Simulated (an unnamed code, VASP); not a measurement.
SrVO3: VASP beside the unnamed code

The input POSCAR:

```
SrVO3
1.0
    3.8403766576      0.0000000000      0.0000000000
    0.0000000000      3.8403766576      0.0000000000
    0.0000000000      0.0000000000      3.8403766576
Sr V O
1 1 3
Direct
    0.5000000000      0.5000000000      0.5000000000
    0.0000000000      0.0000000000      0.0000000000
    0.5000000000      0.0000000000      0.0000000000
    0.0000000000      0.5000000000      0.0000000000
    0.0000000000      0.0000000000      0.5000000000
```

Contents of INCAR.step1:

```
  PREC = Accurate
  ENCUT = 520
  ISMEAR = -4
  SIGMA = 0.1
  LREAL = F
  LASPH = T
  NELM = 150
  ISPIN = 2
  MAGMOM = 0 1 0 0 0
  LMAXMIX = 4
  NBANDS = 32
  GGA = PE
  ALGO = Normal
  EDIFF = 1E-4
  LWAVE = T
  LCHARG = F
```

The input INCAR.step2:

```
  PREC = Accurate
  ENCUT = 520
  EDIFF = 1E-7
  ISMEAR = -4
  SIGMA = 0.1
  LREAL = F
  LASPH = T
  NELM = 150
  ALGO = Normal
  ISIF = 2
  LWAVE = F
  LCHARG = F
  ISPIN = 2
  MAGMOM = 0 1 0 0 0
  LORBIT = 11
  LMAXMIX = 4
  METAGGA = R2SCAN
  LMIXTAU = T
  NBANDS = 32
  ISTART = 1
```

KPOINTS

```
Automatic mesh
0
Gamma
  8 8 8
```

Input for the unnamed code:

```yaml
crystal:
  lattice:
    - [3.8403766576, 0.0, 0.0]
    - [0.0, 3.8403766576, 0.0]
    - [0.0, 0.0, 3.8403766576]
  atoms:
    - { symbol: Sr, position: [0.5, 0.5, 0.5] }
    - { symbol: V, position: [0.0, 0.0, 0.0], spin: 1.0 }
    - { symbol: O, position: [0.5, 0.0, 0.0] }
    - { symbol: O, position: [0.0, 0.5, 0.0] }
    - { symbol: O, position: [0.0, 0.0, 0.5] }
basis:
  ecutwfc: 500
  ecutrho_ratio: 4
kpoints:
  mp_grid: { grid: [8, 8, 8] }
hamiltonian:
  xc: r2scan
scf:
  occupations: { method: tetrahedron_uncorrected }
  eigensolver: { kind: davidson }
output:
  forces: true
  stress: true
magnetization:
  spin_polarized: true
```

Alike in both runs: task single point; functional r2SCAN; k mesh 8 × 8 × 8; collinear spin.

|  | VASP | unnamed code |
| --- | --- | --- |
| version | VASP 6.6.1 | unnamed code |
| potentials or method | VASP PAW PBE potentials, release 64 (Sr_sv, V_sv, O) | scalar-relativistic, plane waves, PAW |
| plane-wave cutoff (eV) | 520 | 500 |
| occupations | tetrahedron | tetrahedron-uncorrected |
| valence electrons in the cell | 41 | 41 |

```tsv
	VASP	unnamed code	unnamed code less VASP
gap on the k mesh at the Fermi level (eV)	none	none	-
pressure (GPa)	-0.8	0.2	+0.99
net moment per atom (μB)	0.00	0.20	+0.200
size of the moment on the site where the two differ most (μB)	0.00	0.82	+0.821
```

The net moments are unlike, so the other rows may belong to different states. VASP's potentials were made for PBE, not for r2SCAN. Site moments also hang on the region over which each program counts them. A gap of «none» marks a metal or a gap that the smearing closes. The unnamed code's warnings: band table not solved further, stability check not made.

Cost of the runs:

- unnamed code: 2.6 s of wall time on 4 threads of an AMD EPYC 9R45 (Zen 5), started by `dft run input.yaml --threads 4 --pin off --max-ram 7168MiB --backend cpu --events-out ev --progress --plain --runs-dir out`.

Each time is that of a single run on a host shared with other jobs, which can slow it. A time includes anything else that the run computed. The unnamed code was a development build. These times show the scale of the cost.
